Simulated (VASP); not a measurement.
Wanted: the native input for a VASP 6.6.1 run.

```
Task                   : relaxation of cell and atoms
Functional             : LDA
Potentials or basis    : VASP PAW LDA potentials, release 64 (Cs_sv, H)
Cutoff                 : 500 eV
k mesh                 : 8 × 8 × 8
Occupations            : gaussian, width 0.01 eV
Spin                   : no spin polarisation
Target pressure        : 12 GPa
Dipole correction      : no
Further INCAR settings : ALGO = Normal; EDIFF = 1e-07; IBRION = 2; EDIFFG = -0.001; NSW = 80; ISIF = 3
```

The structure of CsH lies in POSCAR:

```
CsH
1.0
    3.6385986723      0.0000000000      0.0000000000
    0.0000000000      3.6385986723      0.0000000000
    0.0000000000      0.0000000000      3.6385986723
Cs H
1 1
Direct
    0.0000000000      0.0000000000      0.0000000000
    0.5000000000      0.5000000000      0.5000000000
```

One way to write it, as run:

INCAR

```
PREC     = Accurate       # precision mode
ENCUT    = 500            # plane-wave cutoff, eV
EDIFF    = 1E-7           # SCF threshold, eV
ISMEAR   = 0              # smearing method
SIGMA    = 0.01           # smearing width, eV
LREAL    = F              # projectors in reciprocal space
LASPH    = T              # aspherical terms in the spheres
NELM     = 120            # most SCF steps
ALGO     = Normal         # electronic algorithm
ISIF     = 3              # what is computed and relaxed
LWAVE    = F              # write WAVECAR
LCHARG   = F              # write CHGCAR
IBRION   = 2              # ionic algorithm
NSW      = 80             # ionic steps
EDIFFG   = -0.001         # ionic threshold
PSTRESS  = 120.0        
GGA_COMPAT= F            
NELMIN   = 4
```

KPOINTS

```
Automatic mesh
0
Gamma
  8 8 8
```

Potentials or basis: VASP PAW LDA potentials, release 64 (Cs_sv, H).

The run is started by

```sh
$ cat potpaw_LDA.64/Cs_sv/POTCAR potpaw_LDA.64/H/POTCAR > POTCAR
$ mpirun -np 1 vasp_std > vasp.out
```

Results of the run:

```yaml
Relaxed_volume: 17.95 Å³/atom
Relaxed_cell: a = 3.299 Å, b = 3.299 Å, c = 3.299 Å, α = 90.00°, β = 90.00°, γ = 90.00°
Space_group_after_relaxing_to_0.1_Å: Pm-3m (No. 221)
Energy_change_on_relaxing_the_run_minimises_the_enthalpy: +175.5 meV/atom
Ionic_steps: 6
Pressure_after_relaxing: 12.0 GPa
Band_gap_on_the_k_mesh: 1.42 eV (least direct gap 2.15 eV)
```

Caveat: the cell is relaxed towards a set pressure, so the run minimises the enthalpy, not the energy; the volume moved by over 15 % at a fixed basis, so the end points are rough; spin-orbit coupling is left out, which moves the levels of the heavy elements.

It took 44 s on 1 thread of Intel Xeon 8481C, with other jobs on the host, peak memory 0.15 GiB.
